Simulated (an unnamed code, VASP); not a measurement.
# Pb in VASP and in the unnamed code

```
Pb
1.0
     3.05873   -1.76191    0.00000
     3.05873    1.76191    0.00000
    -2.12947    0.00000    6.13559
Pb
2
Direct
  0.90851 0.90851 0.72629
  0.09149 0.09149 0.27371
```

Alike in both runs: task single point; functional PBEsol; k mesh 9 × 9 × 5; occupations fermi-dirac, width 0.05 eV; no spin polarisation.

|  | VASP | unnamed code |
| --- | --- | --- |
| version | VASP 6.6.1 | unnamed code |
| potentials or method | VASP PAW PBE potentials, release 64 (Pb_d) | unnamed-code PAW |
| plane-wave cutoff (eV) | 520 | 420 |
| valence electrons in the cell | 28 | 28 |

The unnamed code gave:

```
gap on the k mesh at the Fermi level (eV)                     : none
pressure (GPa)                                                : -2.5
traceless stress, the component that is largest in VASP (GPa) : -0.08
rms of the force components (eV/Å)                            : 0.097
```

Q: What did VASP give for the same quantities?

A: gap on the k mesh at the Fermi level (eV): none; pressure (GPa): -2.5; traceless stress, the component that is largest in VASP (GPa): -0.08; rms of the force components (eV/Å): 0.098.

VASP's potentials were made for PBE, not for PBEsol. Atom by atom the forces differ by 0.000 eV/Å (rms over components). A gap of «none» marks a metal or a gap that the smearing closes.

Spin-orbit coupling is off throughout.

Time and hardware:

|  | VASP | unnamed code |
| --- | --- | --- |
| wall time | not given | 9.5 s |
| run on | 1 core | 2 threads |
| processor | Intel Xeon Platinum 8488C (Sapphire Rapids) | Intel Xeon at 2.5 GHz (Skylake/Cascade Lake) |
| launch command | `mpirun -np 1 vasp_std > vasp.out` | `dft run input.yaml --threads 2 --pin off --max-ram 5632MiB --backend cpu --events-out ev --progress --plain --runs-dir out` |

Each time is that of a single run on a shared host, so it is rough. A run may also have computed things that aren't shown. The unnamed code was a development build. These times show the scale of the cost.
